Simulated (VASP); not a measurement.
# Zr2BP in VASP: further runs

The runs below take Zr2BP through single point, with PBE.

Everything below comes from runs of VASP 6.6.1. Logs are shortened: lines on timing, memory, paths and dates and some standing lists are left out, and cuts for length are marked.

### 1 The cell of the first run

The cell holds a sheet with vacuum, 4 atoms: a = 4.858 Å, b = 4.858 Å, c = 17.000 Å, α = 90.00°, β = 90.00°, γ = 90.00°.

### 2 Single point, PBE

INCAR reads:

```
SYSTEM = Zr2BP
PREC     = Accurate       ! precision mode
ENCUT    = 420            ! plane-wave cutoff, eV
EDIFF    = 1E-6           ! SCF threshold, eV
ISMEAR   = 0              ! smearing method
SIGMA    = 0.1            ! smearing width, eV
LREAL    = .False.        ! projectors in reciprocal space
LASPH    = .True.         ! aspherical terms in the spheres
NELM     = 120            ! most SCF steps
ALGO     = Normal         ! electronic algorithm
ISIF     = 2              ! what is computed and relaxed
LWAVE    = .False.        ! write WAVECAR
LCHARG   = .False.        ! write CHGCAR
LDIPOL   = .True.       
IDIPOL   = 3            
DIPOL    = 0.5 0.5 0.504
GGA      = PE             ! functional
NBANDS   = 24             ! bands
GGA_COMPAT= .False.      
NELMDL   = -8
```

KPOINTS reads:

```
regular mesh
0
Gamma
  4 4 1
  0 0 0
```

POSCAR reads:

```
Zr2BP
1.0
    4.8578143600      0.0000000000      0.0000000000
    0.0000000000      4.8578143600      0.0000000000
    0.0000000000      0.0000000000     17.0000000000
Zr B P
2 1 1
Direct
    0.5000000000      0.5000000000      0.5081176500
    0.0000000000      0.0000000000      0.5081176500
    0.0000000000      0.5000000000      0.5836088400
    0.5000000000      0.0000000000      0.4163911600
```

Potentials or basis: VASP PAW PBE potentials, release 64 (Zr_sv, B, P).

Launch:

```bash
cat potpaw_PBE.64/Zr_sv/POTCAR potpaw_PBE.64/B/POTCAR potpaw_PBE.64/P/POTCAR > POTCAR
mpirun -np 1 vasp_std > vasp.out
```

OUTCAR:

```text
SYSTEM = Zr2BP
   PREC = Accurate
   ENCUT = 420
   EDIFF = 1E-6
   ISMEAR = 0
   LREAL = .False.
   LASPH = .True.
   NELM = 120
   ISIF = 2
   GGA = PE
   NELMDL = -8

 ion  position               nearest neighbor table
   1  0.500  0.500  0.508-   3 2.75   3 2.75   4 2.89   4 2.89   2 3.43   2 3.43   2 3.43   2 3.43

   2  0.000  0.000  0.508-   3 2.75   3 2.75   4 2.89   4 2.89   1 3.43   1 3.43   1 3.43   1 3.43

   3  0.000  0.500  0.584-   1 2.75   2 2.75   2 2.75   1 2.75
   4  0.500  0.000  0.416-   1 2.89   2 2.89   1 2.89   2 2.89

  LATTYP: Found a simple tetragonal cell.
 ALAT       =     4.8578143600
 C/A-ratio  =     3.4995161898

  Lattice vectors:

 A1 = (   4.8578143600,   0.0000000000,   0.0000000000)
 A2 = (   0.0000000000,   4.8578143600,   0.0000000000)
 A3 = (   0.0000000000,   0.0000000000,  17.0000000000)

Analysis of symmetry for initial positions (statically):
=====================================================================
 Subroutine PRICEL returns:
 Original cell was already a primitive cell.

 Routine SETGRP: Setting up the symmetry group for a
 simple tetragonal supercell.

 Subroutine GETGRP returns: Found  8 space group operations
 (whereof  4 operations were pure point group operations)
 out of a pool of 16 trial point group operations.

The static configuration has the point symmetry C_2v.
 The point group associated with its full space group is C_4v.

Analysis of symmetry for dynamics (positions and initial velocities):
=====================================================================
 Subroutine PRICEL returns:
 Original cell was already a primitive cell.

 Routine SETGRP: Setting up the symmetry group for a
 simple tetragonal supercell.

 Subroutine GETGRP returns: Found  8 space group operations
 (whereof  4 operations were pure point group operations)
 out of a pool of 16 trial point group operations.

The dynamic configuration has the point symmetry C_2v.
 The point group associated with its full space group is C_4v.

 Subroutine INISYM returns: Found  8 space group operations
 (whereof  4 operations are pure point group operations),
 and found     1 'primitive' translations

----------------------------------------------------------------------------------------

                                     Primitive cell

  volume of cell :     401.1721

  direct lattice vectors                    reciprocal lattice vectors
     4.857814360  0.000000000  0.000000000     0.205853894  0.000000000  0.000000000
     0.000000000  4.857814360  0.000000000     0.000000000  0.205853894  0.000000000
     0.000000000  0.000000000 17.000000000     0.000000000  0.000000000  0.058823529

  length of vectors
     4.857814360  4.857814360 17.000000000     0.205853894  0.205853894  0.058823529

  position of ions in fractional coordinates (direct lattice)
     0.500000000  0.500000000  0.508117650
     0.000000000  0.000000000  0.508117650
     0.000000000  0.500000000  0.583608840
     0.500000000  0.000000000  0.416391160

  ion indices of the primitive-cell ions
   primitive index   ion index
                 1           1
                 2           2
                 3           3
                 4           4

----------------------------------------------------------------------------------------

 KPOINTS: regular mesh

Automatic generation of k-mesh.
 Grid dimensions read from file:
 generate k-points for:    4    4    1

 Generating k-lattice:

  Cartesian coordinates                     Fractional coordinates (reciprocal lattice)
     0.051463473  0.000000000  0.000000000     0.250000000  0.000000000  0.000000000
     0.000000000  0.051463473  0.000000000     0.000000000  0.250000000  0.000000000
     0.000000000  0.000000000  0.058823529     0.000000000  0.000000000  1.000000000

  Length of vectors
     0.051463473  0.051463473  0.058823529

  Shift w.r.t. Gamma in fractional coordinates (k-lattice)
     0.000000000  0.000000000  0.000000000

 Subroutine IBZKPT returns following result:
 ===========================================

 Found      6 irreducible k-points:

 Following reciprocal coordinates:
            Coordinates               Weight
  0.000000  0.000000  0.000000      1.000000
  0.250000  0.000000  0.000000      4.000000
  0.500000  0.000000  0.000000      2.000000
  0.250000  0.250000  0.000000      4.000000
  0.500000  0.250000  0.000000      4.000000
  0.500000  0.500000  0.000000      1.000000
   k-points           NKPTS =      6   k-points in BZ     NKDIM =      6   number of bands    NBANDS=     24
   number of dos      NEDOS =    301   number of ions     NIONS =      4
   total plane-waves  NPLWV = 122880
   dimension x,y,z NGX =    32 NGY =   32 NGZ =  120
   dimension x,y,z NGXF=    64 NGYF=   64 NGZF=  240
   ions per type =               2   1   1
   NGX,Y,Z   is equivalent  to a cutoff of  10.95, 10.95, 11.74 a.u.
   NGXF,Y,Z  is equivalent  to a cutoff of  21.90, 21.90, 23.47 a.u.
 SYSTEM =  Zr2BP
   PREC   = accura    normal or accurate (medium, high low for compatibility)
   ISTART =      0    job   : 0-new  1-cont  2-samecut
   ICHARG =      2    charge: 1-file 2-atom 10-const
   ISPIN  =      1    spin polarized calculation?
   LNONCOLLINEAR =      F non collinear calculations
   LSORBIT =      F    spin-orbit coupling
   LASPH  =      T    aspherical Exc in radial PAW
   ENCUT  =  420.0 eV  30.87 Ry    5.56 a.u.   8.12  8.12 28.41*2*pi/ulx,y,z
   NELM   =    120;   NELMIN=  2; NELMDL= -8     # of ELM steps
   EDIFF  = 0.1E-05   stopping-criterion for ELM
   LREAL  =      F    real-space projection
   EDIFFG = 0.1E-04   stopping-criterion for IOM
   NSW    =      0    number of steps for IOM
   IBRION =     -1    ionic relax: 0-MD 1-quasi-New 2-CG
   NFREE  =      0    steps in history (QN), initial steepest desc. (CG)
   ISIF   =      2    stress and relaxation
   ISYM   =      2    0-nonsym 1-usesym 2-fastsym
   POTIM  = 0.5000    time-step for ionic-motion
   TEBEG  =    0.0;   TEEND  =   0.0 temperature during run
   PSTRESS=    0.0 pullay stress
   NELECT =      32.0000    total number of electrons
   NUPDOWN=      -1.0000    fix difference up-down
   EMIN   =  10.00;   EMAX   =-10.00  energy-range for DOS
   EFERMI =   0.00;   METHOD = LEGACY
   ISMEAR =     0;   SIGMA  =   0.10  broadening in eV -4-tet -1-fermi 0-gaus
   EFERMI_NEDOS =   21; number of points for ismear=-14 and -15
   IALGO  =     38    algorithm
   IMIX   =      4    mixing-type and parameters
     AMIX     =   0.40;   BMIX     =  1.00
     AMIX_MAG =   1.60;   BMIX_MAG =  1.00
  volume/ion in A,a.u.               =     100.29       676.81
  Fermi-wavevector in a.u.,A,eV,Ry     =   0.704717  1.331721  6.757002  0.496626
  Thomas-Fermi vector in A             =   1.790034
   LORBIT       =      0    0 simple, 1 ext, 2 COOP (PROOUT), +10 PAW based schemes
   GGA     = PE    functional components
   LHFCALC =     F    Hartree Fock is set to
   AEXX    =    0.0000 exact exchange contribution
   IVDW    =     0    specifies the selected vdW correction
   LEPSILON=     F    determine dielectric tensor
   LRPA    =     F    only Hartree local field effects (RPA)
 non-spin polarized calculation
 Gauss-broadening in eV      SIGMA  =   0.10
  energy-cutoff  :      420.00
  volume of cell :      401.17
 maximum number of plane-waves:      7864
   NGX = 17   NGY = 17   NGZ = 57

 dipolmoment           0.000000      0.000000      0.001847 electrons x Angstroem

 number of electron      32.0000002 magnetization

 dipolmoment           0.000000      0.000000     -0.003400 electrons x Angstroem

 Free energy of the ion-electron system (eV)
  ---------------------------------------------------
  ext. energy  EPLUGINS =         0.00000000
  ---------------------------------------------------
  free energy    TOTEN  =       -25.59444174 eV

  energy without entropy =      -25.55687026  energy(sigma->0) =      -25.57565600

 E-fermi :  -2.6794     XC(G=0):  -3.1692

 val. band max:       -2.7511135273   @ k =   0.2500   0.2500   0.0000
 cond. band min:      -2.6287654105   @ k =   0.5000   0.5000   0.0000
 fundamental gap:      0.1223481168
 Fermi energy:        -2.6794173987

 k-point     1 :       0.0000    0.0000    0.0000
  band No.  band energies     occupation
      1     -52.2161      2.00000
      2     -52.1795      2.00000
      3     -30.3745      2.00000
      4     -30.3220      2.00000
      5     -30.1899      2.00000
      6     -30.1899      2.00000
[... 16 lines left out ...]
     23       0.3466      0.00000
     24       1.4827      0.00000

 k-point     2 :       0.2500    0.0000    0.0000
  band No.  band energies     occupation
      1     -52.2107      2.00000
      2     -52.1848      2.00000
      3     -30.3666      2.00000
      4     -30.3295      2.00000
      5     -30.1724      2.00000
      6     -30.1689      2.00000
[... 16 lines left out ...]
     23       0.6190      0.00000
     24       1.0027      0.00000

 k-point     3 :       0.5000    0.0000    0.0000
  band No.  band energies     occupation
      1     -52.1977      2.00000
      2     -52.1977      2.00000
      3     -30.3481      2.00000
      4     -30.3476      2.00000
      5     -30.1508      2.00000
      6     -30.1436      2.00000
[... 16 lines left out ...]
     23       0.8570      0.00000
     24       1.1503      0.00000

 k-point     4 :       0.2500    0.2500    0.0000
  band No.  band energies     occupation
      1     -52.2069      2.00000
      2     -52.1886      2.00000
      3     -30.3610      2.00000
      4     -30.3346      2.00000
      5     -30.2293      2.00000
      6     -30.0909      2.00000
[... 16 lines left out ...]
     23       0.7357      0.00000
     24       0.9639      0.00000

 k-point     5 :       0.5000    0.2500    0.0000
  band No.  band energies     occupation
      1     -52.1977      2.00000
      2     -52.1976      2.00000
      3     -30.3477      2.00000
      4     -30.3474      2.00000
      5     -30.2464      2.00000
      6     -30.0497      2.00000
[... 16 lines left out ...]
     23       0.3083      0.00000
     24       0.6662      0.00000

 k-point     6 :       0.5000    0.5000    0.0000
  band No.  band energies     occupation
      1     -52.1976      2.00000
      2     -52.1976      2.00000
      3     -30.3472      2.00000
      4     -30.3472      2.00000
      5     -30.2880      2.00000
      6     -30.0778      2.00000
[... 16 lines left out ...]
     23      -0.3406      0.00000
     24      -0.2219      0.00000

------------------------ aborting loop because EDIFF is reached ----------------------------------------

 vacuum level on the upper side and lower side of the slab       (xc-potential included)        -0.094        -0.105

  FORCE on cell =-STRESS in cart. coord.  units (eV):
  Direction    XX          YY          ZZ          XY          YZ          ZX
  --------------------------------------------------------------------------------------
  -------------------------------------------------------------------------------------
  Total      -12.2349206    -12.2349206     -8.5817837      0.0000000      0.0000000      0.0000000
  in kB      -48.8630966    -48.8630966    -34.2734162      0.0000000      0.0000000      0.0000000
  external PRESSURE =     -43.9998698 kB  Pullay stress =       0.0000000 kB

 VOLUME and BASIS-vectors are now :
 -----------------------------------------------------------------------------
  energy-cutoff  :      420.00
  volume of cell :      401.17
      direct lattice vectors                 reciprocal lattice vectors
     4.857814360  0.000000000  0.000000000     0.205853894  0.000000000  0.000000000
     0.000000000  4.857814360  0.000000000     0.000000000  0.205853894  0.000000000
     0.000000000  0.000000000 17.000000000     0.000000000  0.000000000  0.058823529

 POSITION                                       TOTAL-FORCE (eV/Angst)
 -----------------------------------------------------------------------------------
      2.42891      2.42891      8.63800         0.000000      0.000000      0.332788
      0.00000      0.00000      8.63800         0.000000      0.000000      0.332788
      0.00000      2.42891      9.92135         0.000000      0.000000     -3.372594
      2.42891      0.00000      7.07865         0.000000      0.000000      2.707019
 -----------------------------------------------------------------------------------
    total drift:                                0.000000      0.000000     -0.000251

  FREE ENERGIE OF THE ION-ELECTRON SYSTEM (eV)
  ---------------------------------------------------
  free  energy   TOTEN  =       -25.5944417429 eV

  energy  without entropy=      -25.5568702615  energy(sigma->0) =      -25.57565600

 vacuum level on the upper side and lower side of the slab         2.507         2.471
```

Wall time 1.8 min (1 thread of AMD EPYC 7R13, shared host); peak memory 0.33 GiB.

What came out:

```yaml
Free_energy: -25.5944 eV
Largest_force: 3.373 eV/Å
Band_gap_on_the_k_mesh: zero (band 16 reaches -2.61 eV, above the bottom of band 17 at -2.79 eV)
```

Forces on the atoms (eV/Å):
```
Zr   0.000  0.000  0.333
Zr   0.000  0.000  0.333
B    0.000  0.000 -3.373
P    0.000  0.000  2.707
```

Levels at points of the mesh, in eV from the Fermi level:
```
           k point  band 13  band 14  band 15  band 16  band 17  band 18  band 19  band 20
(0.00, 0.00, 0.00)    -1.78    -0.82    -0.62    -0.11    -0.11     1.62     1.68     2.62
(0.50, 0.00, 0.00)    -1.73    -0.78    -0.47    -0.17     0.84     0.89     0.97     1.11
(0.50, 0.50, 0.00)    -0.79    -0.58    -0.58     0.05     0.25     0.70     0.70     1.81
```

### 3 Single point, PBE, collinear spin, ferromagnetic start

This run uses another cell than the first one, of 158.75 Å³/atom, 1.583 times its volume.

INCAR reads:

```
SYSTEM = Zr2BP
PREC = Accurate
ENCUT = 420
EDIFF = 1E-6
ISMEAR = 0
SIGMA = 0.1
LREAL = .FALSE.
LASPH = .TRUE.
NELM = 200
ALGO = Normal
ISIF = 2
LWAVE = .FALSE.
LCHARG = .FALSE.
ISPIN = 2
MAGMOM = 1 1 0 0
LORBIT = 11
LMAXMIX = 4
LDIPOL = .TRUE.
IDIPOL = 3
DIPOL = 0.5 0.5 0.291
GGA = PE
NBANDS = 28
GGA_COMPAT = .FALSE.
NELMDL = -8
```

KPOINTS reads:

```
Automatic mesh
0
G
  4 4 1
  0 0 0
```

POSCAR reads:

```
Zr2BP
1.0
    4.6406270733      0.0000000000      0.0000000000
    0.0000000000      4.6406270733      0.0000000000
    0.0000000000      0.0000000000     29.4854011200
Zr B P
2 1 1
Direct
    0.5000000000      0.5000000000      0.2964612238
    0.0000000000      0.0000000000      0.2964612238
    0.0000000000      0.5000000000      0.3105844497
    0.5000000000      0.0000000000      0.2589666930
```

Potentials or basis: VASP PAW PBE potentials, release 64 (Zr_sv, B, P).

Launch:

```bash
cat potpaw_PBE.64/Zr_sv/POTCAR potpaw_PBE.64/B/POTCAR potpaw_PBE.64/P/POTCAR > POTCAR
mpirun -np 1 vasp_std > vasp.out
```

Run time: 12 min. Hardware: 1 thread of AMD EPYC 7R13, shared host; peak memory 0.69 GiB.

The run converged. Its results:

- Free energy: -28.5312 eV
- Largest force: 0.011 eV/Å
- Band gap on the k mesh: zero (filled and empty bands touch)
- Net moment: 0.00 μB per cell
- Valence electrons inside the program's atomic spheres: Zr 9.79; B 1.77; P 2.58

Forces on the atoms (eV/Å):
```
Zr   0.000  0.000  0.004
Zr   0.000  0.000  0.004
B    0.000  0.000  0.003
P    0.000  0.000 -0.011
```

Levels at points of the mesh, in eV from the Fermi level:
Spin up:
```tsv
k point	band 13	band 14	band 15	band 16	band 17	band 18	band 19	band 20
(0.00, 0.00, 0.00)	-2.48	-1.14	-0.74	0.07	0.07	1.87	2.03	2.85
(0.50, 0.00, 0.00)	-2.56	-1.69	-0.85	-0.82	0.36	0.83	0.86	0.97
(0.50, 0.50, 0.00)	-1.74	-1.74	-1.53	-1.47	0.49	0.88	0.88	2.16
```
Spin down:
| k point | band 13 | band 14 | band 15 | band 16 | band 17 | band 18 | band 19 | band 20 |
| --- | --- | --- | --- | --- | --- | --- | --- | --- |
| (0.00, 0.00, 0.00) | -2.48 | -1.14 | -0.74 | 0.07 | 0.07 | 1.87 | 2.03 | 2.85 |
| (0.50, 0.00, 0.00) | -2.56 | -1.69 | -0.85 | -0.82 | 0.36 | 0.83 | 0.86 | 0.97 |
| (0.50, 0.50, 0.00) | -1.74 | -1.74 | -1.53 | -1.47 | 0.49 | 0.88 | 0.88 | 2.16 |
